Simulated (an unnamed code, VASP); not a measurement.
## Two plane-wave programs on La

POSCAR

```
La
1.0
    3.7871652420      0.0000000000      0.0000000000
   -1.8935826210      3.2797813079      0.0000000000
    0.0000000000      0.0000000000     12.0620946415
La
4
Direct
    1.0000000000      0.0000000000      0.0000000000
    1.0000000000      0.0000000000      0.5000000000
    0.3333333333      0.6666666667      0.7500000000
    0.6666666667      0.3333333333      0.2500000000
```

Contents of INCAR.step1:

```
PREC = Accurate ; ENCUT = 520
ISMEAR = 0 ; SIGMA = 0.3
LREAL = False ; LASPH = True
NELM = 60 ; NBANDS = 30
GGA = PE ; ALGO = Normal
EDIFF = 1E-4 ; LWAVE = True
LCHARG = False
```

Contents of INCAR.step2:

```
PREC = Accurate ; ENCUT = 520
EDIFF = 1E-7 ; ISMEAR = 0
SIGMA = 0.3 ; LREAL = False
LASPH = True ; NELM = 60
ALGO = Normal ; ISIF = 2
LWAVE = False ; LCHARG = False
METAGGA = R2SCAN ; LMIXTAU = True
NBANDS = 30 ; ISTART = 1
```

The input KPOINTS:

```
regular mesh
0
Gamma
  10 10 3
```

Input for the unnamed code:

```yaml
crystal:
  lattice:
    - [3.787165242, 0.0, 0.0]
    - [-1.893582621, 3.2797813079, 0.0]
    - [0.0, 0.0, 12.0620946415]
  atoms:
    - { symbol: La, position: [1.0, 0.0, 0.0] }
    - { symbol: La, position: [1.0, 0.0, 0.5] }
    - { symbol: La, position: [0.3333333333, 0.6666666667, 0.75] }
    - { symbol: La, position: [0.6666666667, 0.3333333333, 0.25] }
hamiltonian:
  xc: r2scan
  pseudopotentials:
    kind: paw
    paw:
      La: "pseudopotentials/La.paw"
basis:
  ecutwfc: 500
  fft_grid_basis: typed
kpoints:
  mp_grid: { grid: [10, 10, 3], shift: [0, 0, 0] }
magnetization:
  spin_polarized: false
scf:
  occupations: { method: gaussian, width: 0.3 }
  lower_state_search: "off"
output:
  stress: true
```

Alike in both runs: task single point; functional r2SCAN; k mesh 10 × 10 × 3; occupations gaussian, width 0.3 eV; no spin polarisation.

|  | VASP | unnamed code |
| --- | --- | --- |
| version | VASP 6.6.1 | unnamed code |
| potentials or method | VASP PAW PBE potentials, release 64 (La) | plane waves (500 eV) with PAW, scalar-relativistic |
| plane-wave cutoff (eV) | 520 | 500 |
| valence electrons in the cell | 44 | 44 |

The unnamed code gave:

* pressure (GPa): 0.0

Task: Estimate VASP's values.

Result: Pressure (GPa): 0.1.

VASP's potentials were made for PBE, not for r2SCAN. The functional is the same, so the differences come from potentials, cutoffs and numerics.

Neither program's run includes spin-orbit coupling.

How long it took:

|  | unnamed code | VASP |
| --- | --- | --- |
| wall time | 6.5 s | not given |
| run on | 2 threads | 1 core |
| processor | Intel Xeon Platinum 8488C (Sapphire Rapids) | Intel Xeon Platinum 8259CL (Skylake/Cascade Lake) |
| launch command | `dft run input.yaml --threads 2 --pin off --max-ram 5120MiB --backend cpu --events-out ev --progress --plain --runs-dir out` | `mpirun -np 1 vasp_std > vasp.out` |

Each run was timed once on a shared host, so it is rough. A run may also have computed things that aren't shown. The unnamed code was a development build.
